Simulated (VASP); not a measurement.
Here is a VASP 6.6.1 calculation.

File INCAR:

```
SYSTEM = AlN
  PREC = Accurate
  ENCUT = 520
  EDIFF = 1E-6
  ISMEAR = 0
  SIGMA = 0.05
  LREAL = .FALSE.
  LASPH = .TRUE.
  NELM = 120
  ALGO = Normal
  ISIF = 2
  LWAVE = .FALSE.
  LCHARG = .TRUE.
  LDIPOL = .TRUE.
  IDIPOL = 3
  DIPOL = 0.5 0.5 0.374
  GGA = PE
  IVDW = 12
  LELF = .TRUE.
  LVHAR = .TRUE.
  LVACPOTAV = .TRUE.
  NBANDS = 16
  GGA_COMPAT = .FALSE.
  NELMDL = -8
```

KPOINTS

```
regular mesh
0
G
  9 9 1
  0 0 0
```

File POSCAR:

```
AlN
1.0
    3.1214342214      0.0000000000      0.0000000000
   -1.5607171107      2.7032413320      0.0000000000
    0.0000000000      0.0000000000     17.5000000000
Al N
2 2
Direct
    0.3333333333      0.6666666667      0.2571428571
    0.3333333333      1.1666666667      0.4914285714
    0.6666666667      0.3333333333      0.2571428571
    0.0000000000      1.5000000000      0.4914285714
```

Potentials or basis: VASP PAW PBE potentials, release 64 (Al, N).

Run with:

```console
$ cat potpaw_PBE.64/Al/POTCAR potpaw_PBE.64/N/POTCAR > POTCAR
$ mpirun -np 1 vasp_std > vasp.out
```

Problem. Estimate the band gap on the k mesh.

Solution. 2.45 eV (least direct gap 3.24 eV).

Problem. Predict the dispersion energy per atom.

Solution. -0.121 eV.

Problem. What does it give for the largest force?

Solution. 0.111 eV/Å.

Forces in eV/Å, atoms in the order of the input:
```
Al  -0.006 -0.003  0.111
Al   0.006  0.003 -0.111
N   -0.028 -0.016 -0.008
N    0.028  0.016  0.008
```

Caveat: the cell differs from its parent crystal (layers slid over each other).

The PBE+D3(BJ) single point behind this (4 atoms in its input) took 1.8 min of wall time on one MPI rank of Intel Xeon 8259CL. The host was shared, so the time is rough.
